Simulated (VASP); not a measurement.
Write the native input for VASP 6.6.1 that does the following.

```
Task                   : single point
Functional             : PBEsol
Potentials or basis    : VASP PAW PBE potentials, release 64 (Co, Ti_sv)
Cutoff                 : 520 eV
k mesh                 : 9 × 9 × 9
Occupations            : fermi-dirac, width 0.05 eV
Spin                   : collinear spin, ferromagnetic start
Starting moments       : [2.0, 1.0] μB
Dipole correction      : no
Further INCAR settings : ALGO = Normal; EDIFF = 1e-06; NBANDS = 22
```

The structure of TiCo lies in POSCAR:

```
TiCo
1.0
    2.9379524074      0.0000000000      0.0000000000
    0.0000000000      2.9379524074      0.0000000000
    0.0000000000      0.0000000000      2.9379524074
Co Ti
1 1
Direct
    0.5000000000      0.5000000000      0.5000000000
    0.0000000000      0.0000000000      0.0000000000
```

One way to write it, as run:

INCAR

```
SYSTEM = TiCo
  PREC = Accurate
  ENCUT = 520
  EDIFF = 1E-6
  ISMEAR = -1
  SIGMA = 0.05
  LREAL = .False.
  LASPH = .True.
  NELM = 150
  ALGO = Normal
  ISIF = 2
  LWAVE = .False.
  LCHARG = .False.
  ISPIN = 2
  MAGMOM = 2 1
  LORBIT = 11
  LMAXMIX = 4
  GGA = PS
  NBANDS = 22
```

KPOINTS

```
Automatic mesh
0
Gamma
  9 9 9
  0 0 0
```

Potentials or basis: VASP PAW PBE potentials, release 64 (Co, Ti_sv).

The run is started by

```console
$ cat potpaw_PBE.64/Co/POTCAR potpaw_PBE.64/Ti_sv/POTCAR > POTCAR
$ mpirun -np 1 vasp_std > vasp.out
```

Results of the run:

The pressure is -0.5 GPa and the net moment is 0.57 μB per cell. The site moments are Co +0.62; Ti -0.02 μB. The valence electrons inside the program's atomic spheres are Co 8.38; Ti 10.36.

Caveat: the PAW data sets were made with another functional, which shifts forces and pressure a little.

Run time: 44 s on 1 thread of Intel(R) Xeon(R) Platinum 8259CL CPU @ 2.50GHz (Skylake/Cascade Lake) (shared host), peak memory 0.16 GiB.
